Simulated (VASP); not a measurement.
NaLaS2:

```xyz
4
Lattice="4.2020 0.0000 0.0000 0.0000 4.2020 0.0000 0.0000 0.0000 5.6556" Properties=species:S:1:pos:R:3 pbc="T T T"
Na    0.0000    0.0000    0.0000
La    2.1010    2.1010    2.8278
S     0.0000    0.0000    2.8278
S     2.1010    2.1010    0.0000
```

Base run:

* Program: VASP 6.6.1
* Functional: r2SCAN
* Potentials or basis: VASP PAW PBE potentials, release 64 (Na_pv, La, S)
* Cutoff: 550 eV
* k mesh: 5 × 5 × 4
* Occupations: gaussian, width 0.01 eV
* Spin: no spin polarisation

Its results: band gap on the k mesh 1.15 eV (least direct gap 1.18 eV); pressure -0.4 GPa.

The run is repeated on the same cell with these changes: k mesh from 5 × 5 × 4 to 2 × 2 × 2. What comes out?

Band gap on the k mesh 1.04 eV (least direct gap 1.07 eV); pressure 1.0 GPa.

Caveats: some runs use coarse meshes; the PAW data sets were made with another functional, which shifts forces and pressure a little; spin-orbit coupling is left out, which moves the levels of the heavy elements.

A k mesh can miss the band edges.

Time and hardware: of two timed runs behind this (r2SCAN single point; inputs of 4 atoms), the shorter needed 62 s of wall time and the longer 2.9 min, on one MPI rank of Intel Xeon 8481C. Launch command: `mpirun -np 1 vasp_std > vasp.out`. The hosts were shared, so the times are rough.
